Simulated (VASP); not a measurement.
# Ge (I4_1/amd) in VASP: further runs

Runs on Ge. Level: r2SCAN. Tasks: single point.

All numbers are computed with VASP 6.6.1; they aren't measurements. Logs are shortened: lines on timing, memory, paths and dates and some standing lists are left out, and cuts for length are marked.

## (1) The cell of the first run

Symmetry: I4_1/amd, No. 141, tetragonal system. The conventional cell has a = 5.072 Å, b = 5.072 Å, c = 2.711 Å, α = 90.00°, β = 90.00°, γ = 90.00°. Within 3.5 Å of Ge (site symmetry -4m2) lie 10 Ge at 2.62 to 3.25 Å.

## (2) Single point, r2SCAN (strain -0.015 along x and y, -0.030 along z)

Input file POSCAR:

```
Ge
1.0
   -2.5358723732      2.5358723732      1.3554902639
    2.5358723732     -2.5358723732      1.3554902639
    2.5358723732      2.5358723732     -1.3554902639
Ge
2
Direct
    0.2500000000      0.7500000000      0.5000000000
    0.5000000000      0.5000000000      0.0000000000
```

Input file INCAR.step1:

```
SYSTEM = Ge
  PREC = Accurate
  ENCUT = 520
  ISMEAR = 0
  SIGMA = 0.15
  LREAL = .False.
  LASPH = .True.
  NELM = 100
  NBANDS = 21
  GGA = PE
  ALGO = Normal
  EDIFF = 1E-4
  LWAVE = .True.
  LCHARG = .False.
```

Input file INCAR.step2:

```
SYSTEM = Ge
  PREC = Accurate
  ENCUT = 520
  EDIFF = 1E-6
  ISMEAR = 0
  SIGMA = 0.15
  LREAL = .False.
  LASPH = .True.
  NELM = 100
  ALGO = Normal
  ISIF = 2
  LWAVE = .False.
  LCHARG = .True.
  METAGGA = R2SCAN
  LMIXTAU = .True.
  LELF = .True.
  LVHAR = .True.
  NBANDS = 21
  ISTART = 1
```

Input file KPOINTS:

```
Automatic mesh
0
Gamma
  20 20 20
  0 0 0
```

Potentials or basis: VASP PAW PBE potentials, release 64 (Ge_d).

Launch:

```sh
cat potpaw_PBE.64/Ge_d/POTCAR > POTCAR
cp INCAR.step1 INCAR
mpirun -np 1 vasp_std > vasp.out
cp INCAR.step2 INCAR
mpirun -np 1 vasp_std > vasp.out
```

OUTCAR:

```text
SYSTEM = Ge
   PREC = Accurate
   ENCUT = 520
   EDIFF = 1E-6
   ISMEAR = 0
   LREAL = .False.
   LASPH = .True.
   NELM = 100
   ISIF = 2
   METAGGA = R2SCAN
   ISTART = 1

 ion  position               nearest neighbor table
   1  0.250  0.750  0.500-   2 2.62   2 2.62   2 2.62   2 2.62
   2  0.500  0.500  0.000-   1 2.62   1 2.62   1 2.62   1 2.62

  LATTYP: Found a body centered tetragonal cell.
 ALAT       =     5.0717447464
 C/A-ratio  =     0.5345262160

  Lattice vectors:

 A1 = (  -2.5358723732,   2.5358723732,   1.3554902639)
 A2 = (   2.5358723732,  -2.5358723732,   1.3554902639)
 A3 = (   2.5358723732,   2.5358723732,  -1.3554902639)

Analysis of symmetry for initial positions (statically):
=====================================================================
 Subroutine PRICEL returns:
 Original cell was already a primitive cell.

 Routine SETGRP: Setting up the symmetry group for a
 body centered tetragonal supercell.

 Subroutine GETGRP returns: Found 16 space group operations
 (whereof  8 operations were pure point group operations)
 out of a pool of 16 trial point group operations.

The static configuration has the point symmetry D_2d.
 The point group associated with its full space group is D_4h.

Analysis of symmetry for dynamics (positions and initial velocities):
=====================================================================
 Subroutine PRICEL returns:
 Original cell was already a primitive cell.

 Routine SETGRP: Setting up the symmetry group for a
 body centered tetragonal supercell.

 Subroutine GETGRP returns: Found 16 space group operations
 (whereof  8 operations were pure point group operations)
 out of a pool of 16 trial point group operations.

The dynamic configuration has the point symmetry D_2d.
 The point group associated with its full space group is D_4h.

 Subroutine INISYM returns: Found 16 space group operations
 (whereof  8 operations are pure point group operations),
 and found     1 'primitive' translations

----------------------------------------------------------------------------------------

                                     Primitive cell

  volume of cell :      34.8667

  direct lattice vectors                    reciprocal lattice vectors
    -2.535872373  2.535872373  1.355490264     0.000000000  0.197170806  0.368870226
     2.535872373 -2.535872373  1.355490264     0.197170806  0.000000000  0.368870226
     2.535872373  2.535872373 -1.355490264     0.197170806  0.197170806  0.000000000

  length of vectors
     3.833882007  3.833882007  3.833882007     0.418260171  0.418260171  0.278841628

  position of ions in fractional coordinates (direct lattice)
     0.250000000  0.750000000  0.500000000
     0.500000000  0.500000000  0.000000000

  ion indices of the primitive-cell ions
   primitive index   ion index
                 1           1
                 2           2

----------------------------------------------------------------------------------------

 KPOINTS: Automatic mesh

Automatic generation of k-mesh.
 Grid dimensions read from file:
 generate k-points for:   20   20   20

 Generating k-lattice:

  Cartesian coordinates                     Fractional coordinates (reciprocal lattice)
     0.000000000  0.009858540  0.018443511     0.050000000  0.000000000  0.000000000
     0.009858540  0.000000000  0.018443511     0.000000000  0.050000000  0.000000000
     0.009858540  0.009858540  0.000000000     0.000000000  0.000000000  0.050000000

  Length of vectors
     0.020913009  0.020913009  0.013942081

  Shift w.r.t. Gamma in fractional coordinates (k-lattice)
     0.000000000  0.000000000  0.000000000

 Subroutine IBZKPT returns following result:
 ===========================================

 Found    641 irreducible k-points:

 Following reciprocal coordinates:
            Coordinates               Weight
  0.000000  0.000000  0.000000      1.000000
  0.050000  0.000000 -0.000000      8.000000
  0.100000 -0.000000  0.000000      8.000000
  0.150000  0.000000 -0.000000      8.000000
  0.200000 -0.000000  0.000000      8.000000
  0.250000 -0.000000  0.000000      8.000000
[... 16 lines left out ...]
 -0.400000  0.050000  0.000000     16.000000
 -0.350000  0.050000 -0.000000     16.000000
 [... further k-points ...]
   k-points           NKPTS =    641   k-points in BZ     NKDIM =    641   number of bands    NBANDS=     21
   number of dos      NEDOS =    301   number of ions     NIONS =      2
   total plane-waves  NPLWV =  27000
   dimension x,y,z NGX =    30 NGY =   30 NGZ =   30
   dimension x,y,z NGXF=    60 NGYF=   60 NGZF=   60
   ions per type =               2
   NGX,Y,Z   is equivalent  to a cutoff of  13.01, 13.01, 13.01 a.u.
   NGXF,Y,Z  is equivalent  to a cutoff of  26.02, 26.02, 26.02 a.u.
 SYSTEM =  Ge
   PREC   = accura    normal or accurate (medium, high low for compatibility)
   ISTART =      1    job   : 0-new  1-cont  2-samecut
   ICHARG =      0    charge: 1-file 2-atom 10-const
   ISPIN  =      1    spin polarized calculation?
   LNONCOLLINEAR =      F non collinear calculations
   LSORBIT =      F    spin-orbit coupling
   LASPH  =      T    aspherical Exc in radial PAW
   ENCUT  =  520.0 eV  38.22 Ry    6.18 a.u.   7.13  7.13  7.13*2*pi/ulx,y,z
   NELM   =    100;   NELMIN=  2; NELMDL=  0     # of ELM steps
   EDIFF  = 0.1E-05   stopping-criterion for ELM
   LREAL  =      F    real-space projection
   EDIFFG = 0.1E-04   stopping-criterion for IOM
   NSW    =      0    number of steps for IOM
   IBRION =     -1    ionic relax: 0-MD 1-quasi-New 2-CG
   NFREE  =      0    steps in history (QN), initial steepest desc. (CG)
   ISIF   =      2    stress and relaxation
   ISYM   =      2    0-nonsym 1-usesym 2-fastsym
   POTIM  = 0.5000    time-step for ionic-motion
   TEBEG  =    0.0;   TEEND  =   0.0 temperature during run
   PSTRESS=    0.0 pullay stress
   NELECT =      28.0000    total number of electrons
   NUPDOWN=      -1.0000    fix difference up-down
   EMIN   =  10.00;   EMAX   =-10.00  energy-range for DOS
   EFERMI =   0.00;   METHOD = LEGACY
   ISMEAR =     0;   SIGMA  =   0.15  broadening in eV -4-tet -1-fermi 0-gaus
   EFERMI_NEDOS =   21; number of points for ismear=-14 and -15
   IALGO  =     38    algorithm
   IMIX   =      4    mixing-type and parameters
     AMIX     =   0.40;   BMIX     =  1.00
     AMIX_MAG =   1.60;   BMIX_MAG =  1.00
  volume/ion in A,a.u.               =      17.43       117.65
  Fermi-wavevector in a.u.,A,eV,Ry     =   1.521682  2.875561 31.504492  2.315515
  Thomas-Fermi vector in A             =   2.630364
   LORBIT       =      0    0 simple, 1 ext, 2 COOP (PROOUT), +10 PAW based schemes
   METAGGA = R2SCAN    functional components
   LHFCALC =     F    Hartree Fock is set to
   AEXX    =    0.0000 exact exchange contribution
   IVDW    =     0    specifies the selected vdW correction
   LEPSILON=     F    determine dielectric tensor
   LRPA    =     F    only Hartree local field effects (RPA)
 non-spin polarized calculation
 Gauss-broadening in eV      SIGMA  =   0.15
  energy-cutoff  :      520.00
  volume of cell :       34.87
 maximum number of plane-waves:       954
 NGX is ok and might be reduce to    30

 number of electron      27.9999990 magnetization

 Free energy of the ion-electron system (eV)
  ---------------------------------------------------
  ext. energy  EPLUGINS =         0.00000000
  ---------------------------------------------------
  free energy    TOTEN  =       -26.98087112 eV

  energy without entropy =      -26.97305369  energy(sigma->0) =      -26.97696241

 E-fermi :   7.3871     XC(G=0): -12.7342

 val. band max:        7.3863233022   @ k =   0.2000   0.1000   0.0000
 cond. band min:       7.3878659243   @ k =   0.4500   0.4500   0.0000
 fundamental gap:      0.0015426221
 Fermi energy:         7.3871139481

 k-point     1 :       0.0000    0.0000    0.0000
  band No.  band energies     occupation
      1     -18.1788      2.00000
      2     -18.1345      2.00000
      3     -18.0993      2.00000
      4     -18.0866      2.00000
      5     -17.9452      2.00000
      6     -17.9452      2.00000
[... 13 lines left out ...]
     20      19.6853      0.00000
     21      20.7658      0.00000

 k-point     2 :       0.0500    0.0000   -0.0000
  band No.  band energies     occupation
      1     -18.1777      2.00000
      2     -18.1298      2.00000
      3     -18.0933      2.00000
      4     -18.0849      2.00000
      5     -17.9498      2.00000
      6     -17.9496      2.00000
[... 13 lines left out ...]
     20      19.7001      0.00000
     21      21.2026      0.00000

 k-point     3 :       0.1000   -0.0000    0.0000
  band No.  band energies     occupation
      1     -18.1741      2.00000
      2     -18.1162      2.00000
      3     -18.0799      2.00000
      4     -18.0766      2.00000
      5     -17.9599      2.00000
      6     -17.9578      2.00000
[... 13 lines left out ...]
     20      19.6210      0.00000
     21      20.4128      0.00000

 k-point     4 :       0.1500    0.0000   -0.0000
  band No.  band energies     occupation
      1     -18.1677      2.00000
      2     -18.0960      2.00000
      3     -18.0723      2.00000
      4     -18.0530      2.00000
      5     -17.9732      2.00000
      6     -17.9654      2.00000
[... 13 lines left out ...]
     20      18.7783      0.00000
     21      19.3077      0.00000

 k-point     5 :       0.2000   -0.0000    0.0000
  band No.  band energies     occupation
      1     -18.1592      2.00000
      2     -18.0731      2.00000
      3     -18.0628      2.00000
      4     -18.0295      2.00000
      5     -17.9881      2.00000
      6     -17.9677      2.00000
[... 13 lines left out ...]
     20      17.8361      0.00000
     21      18.8584      0.00000
[... 382 lines left out ...]
     20      20.0195      0.00000
     21      20.5791      0.00000

 k-point    22 :      -0.4500    0.0500    0.0000
  band No.  band energies     occupation
      1     -18.1235      2.00000
      2     -18.0634      2.00000
      3     -18.0591      2.00000
      4     -18.0299      2.00000
      5     -17.9954      2.00000
      6     -17.9912      2.00000
[... 13 lines left out ...]
     20      18.9250      0.00000
     21      20.9255      0.00000

 k-point    23 :      -0.4000    0.0500    0.0000
  band No.  band energies     occupation
      1     -18.1282      2.00000
      2     -18.0539      2.00000
      3     -18.0473      2.00000
      4     -18.0350      2.00000
      5     -18.0015      2.00000
      6     -17.9841      2.00000
[... 13 lines left out ...]
     20      17.4596      0.00000
     21      20.1223      0.00000

 k-point    24 :      -0.3500    0.0500   -0.0000
  band No.  band energies     occupation
      1     -18.1348      2.00000
      2     -18.0494      2.00000
      3     -18.0421      2.00000
      4     -18.0329      2.00000
      5     -18.0046      2.00000
      6     -17.9752      2.00000
[... 13 lines left out ...]
     20      16.9550      0.00000
     21      19.4070      0.00000

 [... further k-points ...]

------------------------ aborting loop because EDIFF is reached ----------------------------------------

  FORCE on cell =-STRESS in cart. coord.  units (eV):
  Direction    XX          YY          ZZ          XY          YZ          ZX
  --------------------------------------------------------------------------------------
  -------------------------------------------------------------------------------------
  Total        1.1118516      1.1118516      1.6801288      0.0000000      0.0000000      0.0000000
  in kB       51.0912136     51.0912136     77.2043851      0.0000000      0.0000000      0.0000000
  external PRESSURE =      59.7956041 kB  Pullay stress =       0.0000000 kB

 VOLUME and BASIS-vectors are now :
 -----------------------------------------------------------------------------
  energy-cutoff  :      520.00
  volume of cell :       34.87
      direct lattice vectors                 reciprocal lattice vectors
    -2.535872373  2.535872373  1.355490264     0.000000000  0.197170806  0.368870226
     2.535872373 -2.535872373  1.355490264     0.197170806  0.000000000  0.368870226
     2.535872373  2.535872373 -1.355490264     0.197170806  0.197170806  0.000000000

 POSITION                                       TOTAL-FORCE (eV/Angst)
 -----------------------------------------------------------------------------------
      2.53587      0.00000      0.67775         0.000000     -0.000000      0.000000
      0.00000      0.00000      1.35549        -0.000000      0.000000     -0.000000
 -----------------------------------------------------------------------------------
    total drift:                                0.000000     -0.000000      0.000000

  FREE ENERGIE OF THE ION-ELECTRON SYSTEM (eV)
  ---------------------------------------------------
  free  energy   TOTEN  =       -26.9808711221 eV

  energy  without entropy=      -26.9730536910  energy(sigma->0) =      -26.97696241
```

Wall time 16 min (1 thread of Intel Xeon 6975P-C (Granite Rapids), shared host); peak memory 0.46 GiB.

Results:

```
Free energy            : -26.9809 eV
Pressure               : 6.0 GPa
Band gap on the k mesh : zero (bands 14 and 15 overlap by 5.69 eV)
```

Caveat: the cell differs from its parent crystal (strain -0.015 along x and y, -0.030 along z); the cell stands under pressure; the PAW data sets were made with another functional, which shifts forces and pressure a little.

## (3) Single point, r2SCAN (strain -0.030 along x and y, +0.015 along z)

Input file POSCAR:

```
Ge
1.0
   -2.4972550274      2.4972550274      1.4183738328
    2.4972550274     -2.4972550274      1.4183738328
    2.4972550274      2.4972550274     -1.4183738328
Ge
2
Direct
    0.2500000000      0.7500000000      0.5000000000
    0.5000000000      0.5000000000      0.0000000000
```

Input file INCAR.step1:

```
PREC = Accurate
ENCUT = 520
ISMEAR = 0
SIGMA = 0.15
LREAL = F
LASPH = T
NELM = 100
NBANDS = 21
GGA = PE
ALGO = Normal
EDIFF = 1E-4
LWAVE = T
LCHARG = F
```

Input file INCAR.step2:

```
PREC = Accurate
ENCUT = 520
EDIFF = 1E-7
ISMEAR = 0
SIGMA = 0.15
LREAL = F
LASPH = T
NELM = 100
ALGO = Normal
ISIF = 2
LWAVE = F
LCHARG = F
METAGGA = R2SCAN
LMIXTAU = T
NBANDS = 21
ISTART = 1
```

Input file KPOINTS:

```
Automatic mesh
0
Gamma
  20 20 20
```

Potentials or basis: VASP PAW PBE potentials, release 64 (Ge_d).

Launch:

```sh
cat potpaw_PBE.64/Ge_d/POTCAR > POTCAR
cp INCAR.step1 INCAR
mpirun -np 1 vasp_std > vasp.out
cp INCAR.step2 INCAR
mpirun -np 1 vasp_std > vasp.out
```

Wall time 13 min (1 thread of Intel Xeon 6975P-C (Granite Rapids), shared host); peak memory 0.46 GiB.

Results (log left out):

```yaml
Free_energy: -27.0000 eV
Pressure: 4.8 GPa
Band_gap_on_the_k_mesh: zero (bands 14 and 15 overlap by 6.12 eV)
```

Stress tensor (GPa, compression positive):
```
5.52 0.00 0.00
0.00 5.52 0.00
0.00 0.00 3.34
```

Levels at points of the mesh, in eV from the Fermi level:
| k point | band 11 | band 12 | band 13 | band 14 | band 15 | band 16 | band 17 | band 18 |
| --- | --- | --- | --- | --- | --- | --- | --- | --- |
| (0.00, 0.00, 0.00) | -14.36 | -3.34 | -2.46 | -2.46 | 3.84 | 8.11 | 8.30 | 8.69 |
| (0.50, 0.00, 0.00) | -8.88 | -7.07 | -2.53 | -2.13 | -1.84 | 2.65 | 4.03 | 6.26 |
| (0.50, 0.50, 0.00) | -11.26 | -11.26 | 0.82 | 0.82 | 2.79 | 2.79 | 7.40 | 7.40 |
| (0.50, 0.50, 0.50) | -9.18 | -9.18 | -6.44 | -6.44 | 5.66 | 5.66 | 12.86 | 12.86 |

Caveat: the cell differs from its parent crystal (strain -0.030 along x and y, +0.015 along z); the cell stands under pressure; the PAW data sets were made with another functional, which shifts forces and pressure a little.
